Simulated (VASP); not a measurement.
# Tl16Cl15 (a cell with a defect) in VASP: relaxation of the atoms with PBE

Aim: the relaxation of the atoms of Tl16Cl15 (a cell with a defect) with PBE.

Program: VASP 6.6.1. These are calculated values, not measurements. Logs are shortened: lines on timing, memory, paths and dates and some standing lists are left out, and cuts for length are marked.

## 1. The cell of the first run

The cell holds a defect, 31 atoms: a = 10.854 Å, b = 10.854 Å, c = 10.854 Å, α = 60.00°, β = 60.00°, γ = 60.00°.

## 2. Relaxation of the atoms, PBE (atoms taken out)

INCAR reads:

```
PREC = Accurate
ENCUT = 520
EDIFF = 1E-6
ISMEAR = -1
SIGMA = 0.01
LREAL = Auto
LASPH = True
NELM = 100
ALGO = Normal
ISIF = 2
LWAVE = False
LCHARG = False
GGA = PE
IBRION = 2
NSW = 60
EDIFFG = -0.03
NELECT = 312.0
LUSENCCL = False
```

KPOINTS reads:

```
regular mesh
0
Gamma
  2 2 2
```

POSCAR reads:

```
Tl16Cl15
1.0
    0.0000000000      7.6749347600      7.6749347600
    7.6749347600      0.0000000000      7.6749347600
    7.6749347600      7.6749347600      0.0000000000
Tl Cl
16 15
Direct
    0.0000000000      0.0000000000      0.0000000000
    0.5000000000      0.0000000000      0.0000000000
    0.0000000000      0.5000000000      0.0000000000
    0.0000000000      0.0000000000      0.5000000000
    0.2500000000      0.2500000000      0.2500000000
    0.5000000000      0.5000000000      0.0000000000
    0.5000000000      0.0000000000      0.5000000000
    0.7500000000      0.2500000000      0.2500000000
    0.0000000000      0.5000000000      0.5000000000
    0.2500000000      0.7500000000      0.2500000000
    0.2500000000      0.2500000000      0.7500000000
    0.5000000000      0.5000000000      0.5000000000
    0.7500000000      0.7500000000      0.2500000000
    0.7500000000      0.2500000000      0.7500000000
    0.2500000000      0.7500000000      0.7500000000
    0.7500000000      0.7500000000      0.7500000000
    0.6250000000      0.1250000000      0.1250000000
    0.1250000000      0.6250000000      0.1250000000
    0.1250000000      0.1250000000      0.6250000000
    0.3750000000      0.3750000000      0.3750000000
    0.6250000000      0.6250000000      0.1250000000
    0.6250000000      0.1250000000      0.6250000000
    0.8750000000      0.3750000000      0.3750000000
    0.1250000000      0.6250000000      0.6250000000
    0.3750000000      0.8750000000      0.3750000000
    0.3750000000      0.3750000000      0.8750000000
    0.6250000000      0.6250000000      0.6250000000
    0.8750000000      0.8750000000      0.3750000000
    0.8750000000      0.3750000000      0.8750000000
    0.3750000000      0.8750000000      0.8750000000
    0.8750000000      0.8750000000      0.8750000000
```

Potentials or basis: VASP PAW PBE potentials, release 64 (Tl_d, Cl).

On the command line:

```
> cat potpaw_PBE.64/Tl_d/POTCAR potpaw_PBE.64/Cl/POTCAR > POTCAR
> mpirun -np 1 vasp_std > vasp.out
```

OUTCAR:

```text
PREC = Accurate
   ENCUT = 520
   EDIFF = 1E-6
   ISMEAR = -1
   LREAL = Auto
   LASPH = True
   NELM = 100
   ISIF = 2
   GGA = PE
   IBRION = 2
   NSW = 60
   EDIFFG = -0.03
   NELECT = 312.0

 ion  position               nearest neighbor table
   1  0.000  0.000  0.000-  31 3.32  18 3.32  19 3.32  28 3.32  29 3.32  30 3.32  17 3.32  10 3.84
                            11 3.84  13 3.84  14 3.84  15 3.84   8 3.84
   2  0.500  0.000  0.000-  17 3.32  30 3.32  22 3.32  25 3.32  26 3.32  21 3.32  31 3.32  10 3.84
                            11 3.84  13 3.84  14 3.84  16 3.84   5 3.84
   3  0.000  0.500  0.000-  18 3.32  29 3.32  23 3.32  24 3.32  26 3.32  21 3.32  31 3.32   8 3.84
                            11 3.84  13 3.84  15 3.84  16 3.84   5 3.84
   4  0.000  0.000  0.500-  19 3.32  28 3.32  23 3.32  24 3.32  25 3.32  22 3.32  31 3.32   8 3.84
                            10 3.84  14 3.84  15 3.84  16 3.84   5 3.84
   5  0.250  0.250  0.250-  20 3.32  18 3.32  19 3.32  17 3.32  23 3.32  25 3.32  26 3.32   3 3.84
                             4 3.84   6 3.84   7 3.84   9 3.84   2 3.84
   6  0.500  0.500  0.000-  21 3.32  26 3.32  20 3.32  17 3.32  18 3.32  27 3.32  29 3.32  30 3.32
                            10 3.84  14 3.84  15 3.84  16 3.84   5 3.84   8 3.84
   7  0.500  0.000  0.500-  22 3.32  25 3.32  20 3.32  17 3.32  19 3.32  27 3.32  28 3.32  30 3.32
                            11 3.84  13 3.84  15 3.84  16 3.84   5 3.84   8 3.84
   8  0.750  0.250  0.250-  17 3.32  23 3.32  21 3.32  22 3.32  20 3.32  28 3.32  29 3.32   3 3.84
                             4 3.84   6 3.84   7 3.84  12 3.84   1 3.84
   9  0.000  0.500  0.500-  23 3.32  24 3.32  20 3.32  18 3.32  19 3.32  27 3.32  28 3.32  29 3.32
[... 41 lines left out ...]
  30  0.375  0.875  0.875-   2 3.32  15 3.32   6 3.32   7 3.32  10 3.32  11 3.32   1 3.32  16 3.32

  31  0.875  0.875  0.875-   1 3.32  16 3.32   3 3.32   4 3.32  13 3.32  14 3.32  15 3.32   2 3.32

  LATTYP: Found a face centered cubic cell.
 ALAT       =    15.3498695200

  Lattice vectors:

 A1 = (   0.0000000000,   7.6749347600,   7.6749347600)
 A2 = (   7.6749347600,   0.0000000000,   7.6749347600)
 A3 = (   7.6749347600,   7.6749347600,   0.0000000000)

Analysis of symmetry for initial positions (statically):
=====================================================================
 Subroutine PRICEL returns:
 Original cell was already a primitive cell.

 Routine SETGRP: Setting up the symmetry group for a
 face centered cubic supercell.

 Subroutine GETGRP returns: Found 48 space group operations
 (whereof  6 operations were pure point group operations)
 out of a pool of 48 trial point group operations.

The static configuration has the point symmetry C_3v.
 The point group associated with its full space group is O_h .

Analysis of symmetry for dynamics (positions and initial velocities):
=====================================================================
 Subroutine PRICEL returns:
 Original cell was already a primitive cell.

 Routine SETGRP: Setting up the symmetry group for a
 face centered cubic supercell.

 Subroutine GETGRP returns: Found 48 space group operations
 (whereof  6 operations were pure point group operations)
 out of a pool of 48 trial point group operations.

The dynamic configuration has the point symmetry C_3v.
 The point group associated with its full space group is O_h .

 Subroutine INISYM returns: Found 48 space group operations
 (whereof  6 operations are pure point group operations),
 and found     1 'primitive' translations

----------------------------------------------------------------------------------------

                                     Primitive cell

  volume of cell :     904.1783

  direct lattice vectors                    reciprocal lattice vectors
     0.000000000  7.674934760  7.674934760    -0.065147134  0.065147134  0.065147134
     7.674934760  0.000000000  7.674934760     0.065147134 -0.065147134  0.065147134
     7.674934760  7.674934760  0.000000000     0.065147134  0.065147134 -0.065147134

  length of vectors
    10.853996828 10.853996828 10.853996828     0.112838145  0.112838145  0.112838145

  position of ions in fractional coordinates (direct lattice)
     0.000000000  0.000000000  0.000000000
     0.500000000  0.000000000  0.000000000
     0.000000000  0.500000000  0.000000000
     0.000000000  0.000000000  0.500000000
     0.250000000  0.250000000  0.250000000
     0.500000000  0.500000000  0.000000000
[... 23 lines left out ...]
     0.375000000  0.875000000  0.875000000
     0.875000000  0.875000000  0.875000000

  ion indices of the primitive-cell ions
   primitive index   ion index
                 1           1
                 2           2
                 3           3
                 4           4
                 5           5
                 6           6
[... 23 lines left out ...]
                30          30
                31          31

----------------------------------------------------------------------------------------

 KPOINTS: regular mesh

Automatic generation of k-mesh.
 Grid dimensions read from file:
 generate k-points for:    2    2    2

 Generating k-lattice:

  Cartesian coordinates                     Fractional coordinates (reciprocal lattice)
    -0.032573567  0.032573567  0.032573567     0.500000000  0.000000000  0.000000000
     0.032573567 -0.032573567  0.032573567     0.000000000  0.500000000  0.000000000
     0.032573567  0.032573567 -0.032573567     0.000000000  0.000000000  0.500000000

  Length of vectors
     0.056419073  0.056419073  0.056419073

  Shift w.r.t. Gamma in fractional coordinates (k-lattice)
     0.000000000  0.000000000  0.000000000

 Subroutine IBZKPT returns following result:
 ===========================================

 Found      3 irreducible k-points:

 Following reciprocal coordinates:
            Coordinates               Weight
  0.000000  0.000000  0.000000      1.000000
  0.500000  0.000000  0.000000      4.000000
  0.500000  0.500000  0.000000      3.000000
   k-points           NKPTS =      3   k-points in BZ     NKDIM =      3   number of bands    NBANDS=    187
   number of dos      NEDOS =    301   number of ions     NIONS =     31
   total plane-waves  NPLWV = 592704
   dimension x,y,z NGX =    84 NGY =   84 NGZ =   84
   dimension x,y,z NGXF=   168 NGYF=  168 NGZF=  168
   ions per type =              16  15
   NGX,Y,Z   is equivalent  to a cutoff of  12.87, 12.87, 12.87 a.u.
   NGXF,Y,Z  is equivalent  to a cutoff of  25.73, 25.73, 25.73 a.u.
 SYSTEM =  unknown system
   PREC   = accura    normal or accurate (medium, high low for compatibility)
   ISTART =      0    job   : 0-new  1-cont  2-samecut
   ICHARG =      2    charge: 1-file 2-atom 10-const
   ISPIN  =      1    spin polarized calculation?
   LNONCOLLINEAR =      F non collinear calculations
   LSORBIT =      F    spin-orbit coupling
   LASPH  =      T    aspherical Exc in radial PAW
   ENCUT  =  520.0 eV  38.22 Ry    6.18 a.u.  20.18 20.18 20.18*2*pi/ulx,y,z
   NELM   =    100;   NELMIN=  2; NELMDL= -5     # of ELM steps
   EDIFF  = 0.1E-05   stopping-criterion for ELM
   LREAL  =      T    real-space projection
   EDIFFG = -.3E-01   stopping-criterion for IOM
   NSW    =     60    number of steps for IOM
   IBRION =      2    ionic relax: 0-MD 1-quasi-New 2-CG
   NFREE  =      1    steps in history (QN), initial steepest desc. (CG)
   ISIF   =      2    stress and relaxation
   ISYM   =      2    0-nonsym 1-usesym 2-fastsym
   POTIM  = 0.5000    time-step for ionic-motion
   TEBEG  =    0.0;   TEEND  =   0.0 temperature during run
   PSTRESS=    0.0 pullay stress
   NELECT =     312.0000    total number of electrons
   NUPDOWN=      -1.0000    fix difference up-down
   EMIN   =  10.00;   EMAX   =-10.00  energy-range for DOS
   EFERMI =   0.00;   METHOD = LEGACY
   ISMEAR =    -1;   SIGMA  =   0.01  broadening in eV -4-tet -1-fermi 0-gaus
   EFERMI_NEDOS =   21; number of points for ismear=-14 and -15
   IALGO  =     38    algorithm
   IMIX   =      4    mixing-type and parameters
     AMIX     =   0.40;   BMIX     =  1.00
     AMIX_MAG =   1.60;   BMIX_MAG =  1.00
  volume/ion in A,a.u.               =      29.17       196.83
  Fermi-wavevector in a.u.,A,eV,Ry     =   1.148264  2.169904 17.939414  1.318510
  Thomas-Fermi vector in A             =   2.284940
   LORBIT       =      0    0 simple, 1 ext, 2 COOP (PROOUT), +10 PAW based schemes
   GGA     = PE    functional components
   LHFCALC =     F    Hartree Fock is set to
   AEXX    =    0.0000 exact exchange contribution
   IVDW    =     0    specifies the selected vdW correction
   LEPSILON=     F    determine dielectric tensor
   LRPA    =     F    only Hartree local field effects (RPA)
 conjugate gradient relaxation of ions
 non-spin polarized calculation
  energy-cutoff  :      520.00
  volume of cell :      904.18
 maximum number of plane-waves:     24404
 NGX is ok and might be reduce to    84

--------------------------------------- Ionic step        1  -------------------------------------------

 number of electron     311.9999981 magnetization

 Free energy of the ion-electron system (eV)
  ---------------------------------------------------
  ext. energy  EPLUGINS =         0.00000000
  ---------------------------------------------------
  free energy    TOTEN  =       -96.12826977 eV

  energy without entropy =      -96.12826977  energy(sigma->0) =      -96.12826977

------------------------ aborting loop because EDIFF is reached ----------------------------------------

  FORCE on cell =-STRESS in cart. coord.  units (eV):
  Direction    XX          YY          ZZ          XY          YZ          ZX
  --------------------------------------------------------------------------------------
  -------------------------------------------------------------------------------------
  Total       -3.3837577     -3.3837577     -3.3837577     -0.0000000     -0.0000000     -0.0000000
  in kB       -5.9959191     -5.9959191     -5.9959191     -0.0000000     -0.0000000     -0.0000000
  external PRESSURE =      -5.9959191 kB  Pullay stress =       0.0000000 kB
[... 247 lines left out ...]
--------------------------------------- Ionic step        5  -------------------------------------------

 number of electron     312.0000002 magnetization

 Free energy of the ion-electron system (eV)
  ---------------------------------------------------
  ext. energy  EPLUGINS =         0.00000000
  ---------------------------------------------------
  free energy    TOTEN  =       -96.30285978 eV

  energy without entropy =      -96.30285978  energy(sigma->0) =      -96.30285978

 E-fermi :   2.7593     XC(G=0):  -8.9353

 val. band max:        2.4988603859   @ k =   0.0000   0.0000   0.0000
 cond. band min:       4.3136227549   @ k =   0.0000   0.0000   0.0000
 fundamental gap:      1.8147623690
 Fermi energy:         2.7593068165

 k-point     1 :       0.0000    0.0000    0.0000
  band No.  band energies     occupation
      1     -11.2761      2.00000
      2     -11.1768      2.00000
      3     -11.1291      2.00000
      4     -10.9957      2.00000
      5     -10.9334      2.00000
      6     -10.9334      2.00000
[... 502 lines left out ...]
    167       6.2780      0.00000
    168       6.3066      0.00000
 [bands above 168 left out]

------------------------ aborting loop because EDIFF is reached ----------------------------------------

  FORCE on cell =-STRESS in cart. coord.  units (eV):
  Direction    XX          YY          ZZ          XY          YZ          ZX
  --------------------------------------------------------------------------------------
  -------------------------------------------------------------------------------------
  Total       -2.2245254     -2.2245254     -2.2245254      0.0000000      0.0000000     -0.0000000
  in kB       -3.9417936     -3.9417936     -3.9417936      0.0000000      0.0000000     -0.0000000
  external PRESSURE =      -3.9417936 kB  Pullay stress =       0.0000000 kB
[... 46 lines left out ...]
  FREE ENERGIE OF THE ION-ELECTRON SYSTEM (eV)
  ---------------------------------------------------
  free  energy   TOTEN  =       -96.3028597790 eV

  energy  without entropy=      -96.3028597790  energy(sigma->0) =      -96.30285978

 reached required accuracy - stopping structural energy minimisation
```

Run time: 3.4 min. Hardware: 1 × NVIDIA H100 80GB with 1 thread of Intel Xeon 8481C, shared host; peak memory 1.8 GiB.

Results:

| Quantity | Value |
| --- | --- |
| Free energy | -96.3029 eV |
| Energy gained by relaxing | 5.6 meV/atom |
| Ionic steps | 5 |
| Largest force after relaxing | 0.018 eV/Å |

Forces in eV/Å, atoms in the order of the input:
```
Tl   0.010  0.010  0.010
Tl   0.010 -0.010 -0.010
Tl  -0.010  0.010 -0.010
Tl  -0.010 -0.010  0.010
Tl  -0.010 -0.010 -0.010
Tl  -0.008 -0.008  0.008
Tl  -0.008  0.008 -0.008
Tl  -0.010  0.010  0.010
Tl   0.008 -0.008 -0.008
Tl   0.010 -0.010  0.010
Tl   0.010  0.010 -0.010
Tl   0.008  0.008  0.008
Tl   0.008  0.008 -0.008
Tl   0.008 -0.008  0.008
Tl  -0.008  0.008  0.008
Tl  -0.008 -0.008 -0.008
Cl   0.000  0.000  0.000
Cl   0.000  0.000  0.000
Cl   0.000  0.000  0.000
Cl   0.000  0.000  0.000
Cl   0.000  0.000  0.000
Cl   0.000  0.000  0.000
Cl  -0.018  0.000  0.000
Cl   0.000  0.000  0.000
Cl   0.000 -0.018  0.000
Cl   0.000  0.000 -0.018
Cl   0.000  0.000  0.000
Cl   0.000  0.000  0.018
Cl   0.000  0.018  0.000
Cl   0.018  0.000  0.000
Cl   0.000  0.000  0.000
```

Step by step:
| step | energy change (eV) | largest force (eV/Å) | pressure (GPa) |
| --- | --- | --- | --- |
| 1 | 0.0000 | 0.2078 | -0.60 |
| 2 | -0.0288 | 0.1914 | -0.59 |
| 3 | -0.0998 | 0.1339 | -0.54 |
| 4 | -0.1715 | 0.0399 | -0.42 |
| 5 | -0.1746 | 0.0181 | -0.39 |

Final structure:
```
Tl Cl
1.0
     0.00000    7.67493    7.67493
     7.67493    0.00000    7.67493
     7.67493    7.67493    0.00000
Tl Cl
16 15
Direct
  0.99565 0.99565 0.99565
  0.51304 0.99565 0.99565
  0.99565 0.51304 0.99565
  0.99565 0.99565 0.51304
  0.25435 0.25435 0.25435
  0.50128 0.50128 0.99615
  0.50128 0.99615 0.50128
  0.73696 0.25435 0.25435
  0.99615 0.50128 0.50128
  0.25435 0.73696 0.25435
  0.25435 0.25435 0.73696
  0.50128 0.50128 0.50128
  0.74872 0.74872 0.25385
  0.74872 0.25385 0.74872
  0.25385 0.74872 0.74872
  0.74872 0.74872 0.74872
  0.62500 0.12500 0.12500
  0.12500 0.62500 0.12500
  0.12500 0.12500 0.62500
  0.37500 0.37500 0.37500
  0.62500 0.62500 0.12500
  0.62500 0.12500 0.62500
  0.88231 0.36769 0.36769
  0.12500 0.62500 0.62500
  0.36769 0.88231 0.36769
  0.36769 0.36769 0.88231
  0.62500 0.62500 0.62500
  0.88231 0.88231 0.36769
  0.88231 0.36769 0.88231
  0.36769 0.88231 0.88231
  0.87500 0.87500 0.87500
```

Levels at points of the mesh, in eV from the Fermi level:
```tsv
k point	band 153	band 154	band 155	band 156	band 157	band 158	band 159	band 160
(0.00, 0.00, 0.00)	-0.81	-0.26	-0.26	-0.26	1.55	1.91	1.91	2.39
(0.50, 0.00, 0.00)	-0.66	-0.66	-0.64	-0.54	2.69	2.73	2.90	2.90
(0.50, 0.50, 0.00)	-0.81	-0.81	-0.66	-0.65	2.86	2.95	3.10	3.10
```

Caveat: the cell carries a net charge on a neutralising background, which shifts energy and pressure; the cell differs from its parent crystal (atoms taken out); the cell is charged against a uniform background, so pressure and absolute levels hang on convention; spin-orbit coupling is left out, which moves the levels of the heavy elements.
